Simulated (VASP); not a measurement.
The system is MgW.

```
W Mg
1.0
     4.63814    0.00000    0.00000
     0.00000    5.60937    0.00000
     0.02809    0.00000    4.87591
W Mg
2 2
Direct
  0.00000 0.18200 0.25000
  0.00000 0.81800 0.75000
  0.50000 0.68000 0.25000
  0.50000 0.32000 0.75000
```

| Quantity | Value |
| --- | --- |
| Program | VASP 6.6.1 |
| Task | relaxation of the atoms |
| Functional | PBEsol |
| Potentials or basis | VASP PAW PBE potentials, release 64 (W_sv, Mg) |
| Cutoff | 520 eV |
| k mesh | 5 × 5 × 5 |
| Occupations | fermi-dirac, width 0.1244 eV |
| Spin | no spin polarisation |

At the start: pressure -21.9 GPa; volume 31.71 Å³/atom.

Question: Where does the relaxation end?

Answer: Over 22 steps the energy falls by 697.6 meV/atom at a fixed cell; space group Pmma (No. 51, to 0.1 Å) before and after.

Step by step:
| step | energy change (eV) | largest force (eV/Å) | pressure (GPa) |
| --- | --- | --- | --- |
| 1 | 0.0000 | 2.8149 | -21.88 |
| 2 | -0.8382 | 2.8574 | -21.56 |
| 3 | -2.0181 | 0.8979 | -17.67 |
| 4 | -2.2673 | 0.9445 | -15.81 |
| 5 | -2.2584 | 0.8085 | -10.58 |
| 6 | -2.3430 | 0.7462 | -12.53 |
| 7 | -2.3610 | 0.8317 | -14.80 |
| 8 | -2.3738 | 0.7907 | -13.59 |
| 9 | -2.3759 | 0.8147 | -14.29 |
| 10 | -2.3776 | 0.8048 | -14.00 |
| 11 | -2.4843 | 0.6908 | -13.53 |
| 12 | -2.6961 | 0.5744 | -11.54 |
| 13 | -2.3945 | 1.6039 | -4.95 |
| 14 | -2.7273 | 0.7298 | -10.52 |
| 15 | -2.7615 | 0.5973 | -12.15 |
| 16 | -2.7865 | 0.1003 | -11.64 |
| 17 | -2.7865 | 0.1011 | -11.59 |
| 18 | -2.7896 | 0.0493 | -11.38 |
| 19 | -2.7906 | 0.0155 | -11.14 |
| 20 | -2.7906 | 0.0168 | -11.13 |
| 21 | -2.7905 | 0.0246 | -11.08 |
| 22 | -2.7906 | 0.0008 | -11.12 |

Final structure:
```
CELL_PARAMETERS angstrom
4.63814 0.00000 0.00000
0.00000 5.60937 0.00000
0.02809 0.00000 4.87591
ATOMIC_POSITIONS crystal
W 0.00000 0.07646 0.25000
W 0.00000 0.92354 0.75000
Mg 0.50000 0.78891 0.25000
Mg 0.50000 0.21109 0.75000
```

Caveat: the PAW data sets were made with another functional, which shifts forces and pressure a little.

The PBEsol relaxation behind this (4 atoms in its input) took 7.9 min on one MPI rank of Intel Xeon 6975P-C (Granite Rapids). The command was `mpirun -np 1 vasp_std > vasp.out`. The host was shared with other jobs, which can slow a run.
